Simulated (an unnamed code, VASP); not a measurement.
# Two plane-wave programs on Y3F2

```xyz
5
Lattice="3.7063 0.0000 0.0000 -1.8531 3.2097 0.0000 0.0000 0.0000 9.4450" Properties=species:S:1:pos:R:3 pbc="T T T"
Y     1.8531    1.0699    6.5442
Y     0.0000    2.1398    2.9008
Y     0.0000    0.0000    0.0000
F     1.8531    1.0699    4.0227
F     0.0000    2.1398    5.4222
```

Alike in both runs: functional PBE; k mesh 5 × 5 × 2; occupations gaussian, width 0.2 eV; no spin polarisation.

The unnamed code relaxed the structure, and its values are those at the end. VASP's run is a single point on that final structure, the one shown.

|  | VASP | unnamed code |
| --- | --- | --- |
| version | VASP 6.6.1 | unnamed code |
| potentials or method | VASP PAW PBE potentials, release 64 (Y_sv, F) | scalar-relativistic, plane waves, PAW |
| plane-wave cutoff (eV) | 600 | 420 |
| valence electrons in the cell | 47 | 47 |

```tsv
	VASP	unnamed code	unnamed code less VASP
gap on the k mesh at the Fermi level (eV)	none	none	-
pressure (GPa)	0.0	0.1	+0.16
```

A gap of «none» marks a metal or a gap that the smearing closes. The functional is the same, so the differences come from potentials, cutoffs and numerics.

The k mesh is coarse, so the values compare programs but aren't converged.

Cost of the runs:

- unnamed code: 25 s of wall time on 1 thread of an Intel Xeon Platinum 8259CL (Skylake/Cascade Lake), started by `dft run input.yaml --threads 1 --pin off --max-ram 2560MiB --backend cpu --events-out ev --progress --plain --runs-dir out`.

Each time is that of a single run on a host shared with other jobs, which can slow it. The unnamed code's time covers its whole relaxation, of 10 steps. The unnamed code was a development build. These times show the scale of the cost.
